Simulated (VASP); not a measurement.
# Sc3Al11 in VASP: further runs

The runs below take Sc3Al11 through single point, with r2SCAN.

Everything below comes from runs of VASP 6.6.1. Logs are shortened: lines on timing, memory, paths and dates and some standing lists are left out, and cuts for length are marked.

## Step 1: The cell of the first run

The cell holds a slab with vacuum, 14 atoms: a = 4.086 Å, b = 4.086 Å, c = 27.257 Å, α = 90.00°, β = 90.00°, γ = 90.00°.

## Step 2: Single point, r2SCAN

The input, POSCAR:

```
Sc3Al11
1.0
    4.0855365684      0.0000000000      0.0000000000
    0.0000000000      4.0855365684      0.0000000000
    0.0000000000      0.0000000000     27.2566097052
Al Sc
11 3
Direct
    0.0000000000      0.5000000000      0.2751626149
    0.5000000000      0.0000000000      0.2751626149
    0.5000000000      0.5000000000      0.3501084099
    0.0000000000      0.5000000000      0.4250542050
    0.5000000000      0.0000000000      0.4250542050
    0.5000000000      0.5000000000      0.5000000000
    0.0000000000      0.5000000000      0.5749457950
    0.5000000000      0.0000000000      0.5749457950
    0.5000000000      0.5000000000      0.6498915901
    0.0000000000      0.5000000000      0.7248373851
    0.5000000000      0.0000000000      0.7248373851
    0.0000000000      0.0000000000      0.3501084099
    0.0000000000      0.0000000000      0.5000000000
    0.0000000000      0.0000000000      0.6498915901
```

The input, INCAR.step1:

```
SYSTEM = Sc3Al11
PREC = Accurate
ENCUT = 520
ISMEAR = 0
SIGMA = 0.1
LREAL = .False.
LASPH = .True.
NELM = 80
LDIPOL = .True.
IDIPOL = 3
DIPOL = 0.5 0.5 0.500
NBANDS = 46
GGA = PE
ALGO = Normal
EDIFF = 1E-4
LWAVE = .True.
LCHARG = .False.
KPAR = 2
```

The input, INCAR.step2:

```
SYSTEM = Sc3Al11
PREC = Accurate
ENCUT = 520
EDIFF = 1E-7
ISMEAR = 0
SIGMA = 0.1
LREAL = .False.
LASPH = .True.
NELM = 80
ALGO = Normal
ISIF = 2
LWAVE = .False.
LCHARG = .True.
LDIPOL = .True.
IDIPOL = 3
DIPOL = 0.5 0.5 0.500
METAGGA = R2SCAN
LMIXTAU = .True.
LVHAR = .True.
LVACPOTAV = .True.
NBANDS = 46
ISTART = 1
KPAR = 2
```

The input, KPOINTS:

```
regular mesh
0
Gamma
  9 9 1
  0 0 0
```

Potentials or basis: VASP PAW PBE potentials, release 64 (Al, Sc_sv).

The run is started by

```
> cat potpaw_PBE.64/Al/POTCAR potpaw_PBE.64/Sc_sv/POTCAR > POTCAR
> cp INCAR.step1 INCAR
> mpirun -np 2 vasp_std > vasp.out
> cp INCAR.step2 INCAR
> mpirun -np 2 vasp_std > vasp.out
```

OUTCAR:

```text
SYSTEM = Sc3Al11
   PREC = Accurate
   ENCUT = 520
   EDIFF = 1E-7
   ISMEAR = 0
   LREAL = .False.
   LASPH = .True.
   NELM = 80
   ISIF = 2
   METAGGA = R2SCAN
   ISTART = 1

 ion  position               nearest neighbor table
   1  0.000  0.500  0.275-   3 2.89  12 2.89  12 2.89   3 2.89   2 2.89   2 2.89   2 2.89   2 2.89

   2  0.500  0.000  0.275-   3 2.89  12 2.89   3 2.89  12 2.89   1 2.89   1 2.89   1 2.89   1 2.89

   3  0.500  0.500  0.350-   1 2.89   2 2.89   2 2.89   1 2.89  12 2.89  12 2.89  12 2.89  12 2.89
                             5 2.89   4 2.89   5 2.89   4 2.89
   4  0.000  0.500  0.425-   6 2.89  13 2.89  13 2.89   6 2.89   5 2.89   5 2.89   5 2.89   5 2.89
                             3 2.89  12 2.89  12 2.89   3 2.89
   5  0.500  0.000  0.425-   6 2.89  13 2.89   6 2.89  13 2.89   4 2.89   4 2.89   4 2.89   4 2.89
                             3 2.89  12 2.89  12 2.89   3 2.89
   6  0.500  0.500  0.500-   4 2.89   5 2.89   7 2.89   8 2.89   5 2.89   8 2.89   4 2.89   7 2.89
                            13 2.89  13 2.89  13 2.89  13 2.89
   7  0.000  0.500  0.575-   6 2.89  13 2.89  13 2.89   6 2.89   8 2.89   8 2.89   8 2.89   8 2.89
                             9 2.89  14 2.89   9 2.89  14 2.89
   8  0.500  0.000  0.575-   6 2.89  13 2.89   6 2.89  13 2.89   7 2.89   7 2.89   7 2.89   7 2.89
                             9 2.89  14 2.89  14 2.89   9 2.89
   9  0.500  0.500  0.650-  10 2.89  11 2.89  11 2.89  10 2.89  14 2.89  14 2.89  14 2.89  14 2.89
[... 5 lines left out ...]
  12  0.000  0.000  0.350-   1 2.89   2 2.89   1 2.89   2 2.89   3 2.89   3 2.89   3 2.89   3 2.89
                             4 2.89   5 2.89   5 2.89   4 2.89
  13  0.000  0.000  0.500-   4 2.89   5 2.89   7 2.89   8 2.89   4 2.89   7 2.89   5 2.89   8 2.89
                             6 2.89   6 2.89   6 2.89   6 2.89
  14  0.000  0.000  0.650-  10 2.89  11 2.89  10 2.89  11 2.89   9 2.89   9 2.89   9 2.89   9 2.89
                             8 2.89   7 2.89   8 2.89   7 2.89

  LATTYP: Found a simple tetragonal cell.
 ALAT       =     4.0855365684
 C/A-ratio  =     6.6714883710

  Lattice vectors:

 A1 = (   4.0855365684,   0.0000000000,   0.0000000000)
 A2 = (   0.0000000000,   4.0855365684,   0.0000000000)
 A3 = (   0.0000000000,   0.0000000000,  27.2566097052)

Analysis of symmetry for initial positions (statically):
=====================================================================
 Subroutine PRICEL returns:
 Original cell was already a primitive cell.

 Routine SETGRP: Setting up the symmetry group for a
 simple tetragonal supercell.

 Subroutine GETGRP returns: Found 16 space group operations
 (whereof 16 operations were pure point group operations)
 out of a pool of 16 trial point group operations.

The static configuration has the point symmetry D_4h.

Analysis of symmetry for dynamics (positions and initial velocities):
=====================================================================
 Subroutine PRICEL returns:
 Original cell was already a primitive cell.

 Routine SETGRP: Setting up the symmetry group for a
 simple tetragonal supercell.

 Subroutine GETGRP returns: Found 16 space group operations
 (whereof 16 operations were pure point group operations)
 out of a pool of 16 trial point group operations.

The dynamic configuration has the point symmetry D_4h.

 Subroutine INISYM returns: Found 16 space group operations
 (whereof 16 operations are pure point group operations),
 and found     1 'primitive' translations

----------------------------------------------------------------------------------------

                                     Primitive cell

  volume of cell :     454.9567

  direct lattice vectors                    reciprocal lattice vectors
     4.085536568  0.000000000  0.000000000     0.244765891  0.000000000  0.000000000
     0.000000000  4.085536568  0.000000000     0.000000000  0.244765891  0.000000000
     0.000000000  0.000000000 27.256609705     0.000000000  0.000000000  0.036688349

  length of vectors
     4.085536568  4.085536568 27.256609705     0.244765891  0.244765891  0.036688349

  position of ions in fractional coordinates (direct lattice)
     0.000000000  0.500000000  0.275162615
     0.500000000  0.000000000  0.275162615
     0.500000000  0.500000000  0.350108410
     0.000000000  0.500000000  0.425054205
     0.500000000  0.000000000  0.425054205
[... 57 lines left out ...]
  0.222222  0.000000  0.000000      4.000000
  0.333333  0.000000  0.000000      4.000000
  0.444444  0.000000  0.000000      4.000000
  0.111111  0.111111  0.000000      4.000000
  0.222222  0.111111  0.000000      8.000000
  0.333333  0.111111  0.000000      8.000000
  0.444444  0.111111  0.000000      8.000000
  0.222222  0.222222  0.000000      4.000000
  0.333333  0.222222  0.000000      8.000000
  0.444444  0.222222  0.000000      8.000000
  0.333333  0.333333  0.000000      4.000000
  0.444444  0.333333  0.000000      8.000000
  0.444444  0.444444  0.000000      4.000000
   k-points           NKPTS =     15   k-points in BZ     NKDIM =     15   number of bands    NBANDS=     46
   number of dos      NEDOS =    301   number of ions     NIONS =     14
   total plane-waves  NPLWV = 189000
   dimension x,y,z NGX =    30 NGY =   30 NGZ =  210
   dimension x,y,z NGXF=    60 NGYF=   60 NGZF=  420
   ions per type =              11   3
   NGX,Y,Z   is equivalent  to a cutoff of  12.21, 12.21, 12.81 a.u.
   NGXF,Y,Z  is equivalent  to a cutoff of  24.41, 24.41, 25.62 a.u.
 SYSTEM =  Sc3Al11
   PREC   = accura    normal or accurate (medium, high low for compatibility)
   ISTART =      1    job   : 0-new  1-cont  2-samecut
   ICHARG =      0    charge: 1-file 2-atom 10-const
   ISPIN  =      1    spin polarized calculation?
   LNONCOLLINEAR =      F non collinear calculations
   LSORBIT =      F    spin-orbit coupling
   LASPH  =      T    aspherical Exc in radial PAW
   ENCUT  =  520.0 eV  38.22 Ry    6.18 a.u.   7.60  7.60 50.68*2*pi/ulx,y,z
   NELM   =     80;   NELMIN=  2; NELMDL=  0     # of ELM steps
   EDIFF  = 0.1E-06   stopping-criterion for ELM
   LREAL  =      F    real-space projection
   EDIFFG = 0.1E-05   stopping-criterion for IOM
   NSW    =      0    number of steps for IOM
   IBRION =     -1    ionic relax: 0-MD 1-quasi-New 2-CG
   NFREE  =      0    steps in history (QN), initial steepest desc. (CG)
   ISIF   =      2    stress and relaxation
   ISYM   =      2    0-nonsym 1-usesym 2-fastsym
   POTIM  = 0.5000    time-step for ionic-motion
   TEBEG  =    0.0;   TEEND  =   0.0 temperature during run
   PSTRESS=    0.0 pullay stress
   NELECT =      66.0000    total number of electrons
   NUPDOWN=      -1.0000    fix difference up-down
   EMIN   =  10.00;   EMAX   =-10.00  energy-range for DOS
   EFERMI =   0.00;   METHOD = LEGACY
   ISMEAR =     0;   SIGMA  =   0.10  broadening in eV -4-tet -1-fermi 0-gaus
   EFERMI_NEDOS =   21; number of points for ismear=-14 and -15
   IALGO  =     38    algorithm
   IMIX   =      4    mixing-type and parameters
     AMIX     =   0.40;   BMIX     =  1.00
     AMIX_MAG =   1.60;   BMIX_MAG =  1.00
  volume/ion in A,a.u.               =      32.50       219.30
  Fermi-wavevector in a.u.,A,eV,Ry     =   0.860200  1.625542 10.067551  0.739944
  Thomas-Fermi vector in A             =   1.977669
   LORBIT       =      0    0 simple, 1 ext, 2 COOP (PROOUT), +10 PAW based schemes
   METAGGA = R2SCAN    functional components
   LHFCALC =     F    Hartree Fock is set to
   AEXX    =    0.0000 exact exchange contribution
   IVDW    =     0    specifies the selected vdW correction
   LEPSILON=     F    determine dielectric tensor
   LRPA    =     F    only Hartree local field effects (RPA)
 non-spin polarized calculation
 Gauss-broadening in eV      SIGMA  =   0.10
  energy-cutoff  :      520.00
  volume of cell :      454.96
 maximum number of plane-waves:     12315
   NGX = 15   NGY = 15   NGZ =101

 number of electron      65.9999993 magnetization

 dipolmoment           0.000000      0.000000     -0.000000 electrons x Angstroem

 Free energy of the ion-electron system (eV)
  ---------------------------------------------------
  ext. energy  EPLUGINS =         0.00000000
  ---------------------------------------------------
  free energy    TOTEN  =      -111.20013733 eV

  energy without entropy =     -111.17637311  energy(sigma->0) =     -111.18825522

 E-fermi :   1.7811     XC(G=0):  -6.4788

 val. band max:        1.7779139421   @ k =   0.4444   0.4444   0.0000
 cond. band min:       1.7836955059   @ k =   0.3333   0.2222   0.0000
 fundamental gap:      0.0057815638
 Fermi energy:         1.7811423458

 k-point     1 :       0.0000    0.0000    0.0000
  band No.  band energies     occupation
      1     -49.3024      2.00000
      2     -49.3024      2.00000
      3     -49.2794      2.00000
      4     -27.0643      2.00000
      5     -27.0595      2.00000
      6     -27.0322      2.00000
[... 709 lines left out ...]
     44       4.5503      0.00000
     45       4.6361      0.00000
 [bands above 45 left out]

------------------------ aborting loop because EDIFF is reached ----------------------------------------

 vacuum level on the upper side and lower side of the slab       (xc-potential included)        -0.039        -0.039

  FORCE on cell =-STRESS in cart. coord.  units (eV):
  Direction    XX          YY          ZZ          XY          YZ          ZX
  --------------------------------------------------------------------------------------
  -------------------------------------------------------------------------------------
  Total       -4.7829863     -4.7829863      2.3235583      0.0000000      0.0000000     -0.0000000
  in kB      -16.8437846    -16.8437846      8.1826527      0.0000000      0.0000000     -0.0000000
  external PRESSURE =      -8.5016388 kB  Pullay stress =       0.0000000 kB

 VOLUME and BASIS-vectors are now :
 -----------------------------------------------------------------------------
  energy-cutoff  :      520.00
  volume of cell :      454.96
      direct lattice vectors                 reciprocal lattice vectors
     4.085536568  0.000000000  0.000000000     0.244765891  0.000000000  0.000000000
     0.000000000  4.085536568  0.000000000     0.000000000  0.244765891  0.000000000
     0.000000000  0.000000000 27.256609705     0.000000000  0.000000000  0.036688349

 POSITION                                       TOTAL-FORCE (eV/Angst)
 -----------------------------------------------------------------------------------
      0.00000      2.04277      7.50000         0.000000      0.000000     -0.141098
      2.04277      0.00000      7.50000         0.000000      0.000000     -0.141098
      2.04277      2.04277      9.54277         0.000000     -0.000000     -0.109205
      0.00000      2.04277     11.58554         0.000000      0.000000     -0.035654
      2.04277      0.00000     11.58554         0.000000      0.000000     -0.035654
      2.04277      2.04277     13.62830         0.000000      0.000000      0.000000
      0.00000      2.04277     15.67107         0.000000      0.000000      0.035654
      2.04277      0.00000     15.67107         0.000000      0.000000      0.035654
      2.04277      2.04277     17.71384        -0.000000     -0.000000      0.109205
      0.00000      2.04277     19.75661         0.000000     -0.000000      0.141098
      2.04277      0.00000     19.75661         0.000000      0.000000      0.141098
      0.00000      0.00000      9.54277         0.000000      0.000000      0.280818
      0.00000      0.00000     13.62830         0.000000      0.000000      0.000000
      0.00000      0.00000     17.71384         0.000000      0.000000     -0.280818
 -----------------------------------------------------------------------------------
    total drift:                               -0.000000      0.000000     -0.000000

  FREE ENERGIE OF THE ION-ELECTRON SYSTEM (eV)
  ---------------------------------------------------
  free  energy   TOTEN  =      -111.2001373307 eV

  energy  without entropy=     -111.1763731097  energy(sigma->0) =     -111.18825522

 vacuum level on the upper side and lower side of the slab         6.193         6.193
```

It took 14 min on 2 MPI ranks of Intel Xeon 6975P-C (Granite Rapids), shared host; peak memory 0.63 GiB.

Results:

```yaml
Free_energy: -111.2001 eV
Largest_force: 0.281 eV/Å
Band_gap_on_the_k_mesh: zero (bands 33 and 34 overlap by 1.63 eV)
Work_function_of_the_upper_face: 4.41 eV
Work_function_of_the_lower_face: 4.41 eV
```

Forces on the atoms (eV/Å):
```
Al   0.000  0.000 -0.141
Al   0.000  0.000 -0.141
Al   0.000  0.000 -0.109
Al   0.000  0.000 -0.036
Al   0.000  0.000 -0.036
Al   0.000  0.000  0.000
Al   0.000  0.000  0.036
Al   0.000  0.000  0.036
Al   0.000  0.000  0.109
Al   0.000  0.000  0.141
Al   0.000  0.000  0.141
Sc   0.000  0.000  0.281
Sc   0.000  0.000  0.000
Sc   0.000  0.000 -0.281
```

Caveat: the PAW data sets were made with another functional, which shifts forces and pressure a little.

## Step 3: Single point, r2SCAN

The input, POSCAR:

```
Sc3Al11
1.0
    4.0855365684      0.0000000000      0.0000000000
    0.0000000000      4.0855365684      0.0000000000
    0.0000000000      0.0000000000     27.2566097052
Al Sc
11 3
Direct
    0.0000000000      0.5000000000      0.2728800153
    0.5000000000      0.0000000000      0.2728800153
    0.5000000000      0.5000000000      0.3479525169
    0.0000000000      0.5000000000      0.4244054860
    0.5000000000      0.0000000000      0.4244054860
    0.5000000000      0.5000000000      0.4999999944
    0.0000000000      0.5000000000      0.5755945024
    0.5000000000      0.0000000000      0.5755945024
    0.5000000000      0.5000000000      0.6520474840
    0.0000000000      0.5000000000      0.7271200014
    0.5000000000      0.0000000000      0.7271200014
    0.0000000000      0.0000000000      0.3498421575
    0.0000000000      0.0000000000      0.4999999952
    0.0000000000      0.0000000000      0.6501578419
```

INCAR.step1 is that of step 2.

Changes to INCAR.step2 since step 2:

```diff
@@ -3,3 +3,3 @@
 ENCUT = 520
-EDIFF = 1E-7
+EDIFF = 1E-6
 ISMEAR = 0
```

The input, KPOINTS:

```
Automatic mesh
0
Gamma
  9 9 1
  0 0 0
```

Potentials or basis: VASP PAW PBE potentials, release 64 (Al, Sc_sv).

The run is started by

```
> cat potpaw_PBE.64/Al/POTCAR potpaw_PBE.64/Sc_sv/POTCAR > POTCAR
> cp INCAR.step1 INCAR
> mpirun -np 2 vasp_std > vasp.out
> cp INCAR.step2 INCAR
> mpirun -np 2 vasp_std > vasp.out
```

Wall time 11 min (2 MPI ranks of Intel Xeon 6975P-C (Granite Rapids), shared host); peak memory 0.62 GiB.

Results (log left out):

```yaml
Free_energy: -111.2232 eV
Largest_force: 0.008 eV/Å
Band_gap_on_the_k_mesh: zero (bands 33 and 34 overlap by 1.70 eV)
```

Forces in eV/Å, atoms in the order of the input:
```
Al   0.000  0.000  0.001
Al   0.000  0.000  0.001
Al   0.000  0.000 -0.008
Al   0.000  0.000  0.003
Al   0.000  0.000  0.003
Al   0.000  0.000  0.000
Al   0.000  0.000 -0.003
Al   0.000  0.000 -0.003
Al   0.000  0.000  0.008
Al   0.000  0.000 -0.001
Al   0.000  0.000 -0.001
Sc   0.000  0.000  0.002
Sc   0.000  0.000  0.000
Sc   0.000  0.000 -0.002
```

Levels at points of the mesh, in eV from the Fermi level:
```
           k point  band 30  band 31  band 32  band 33  band 34  band 35  band 36  band 37
(0.00, 0.00, 0.00)    -0.99    -0.99    -0.97    -0.03     1.14     1.14     1.26     1.34
```

Caveat: the PAW data sets were made with another functional, which shifts forces and pressure a little.

(Continued in part 2 of 2.)

The gap in the log of VASP goes by the Fermi energy; the results here count the filled bands.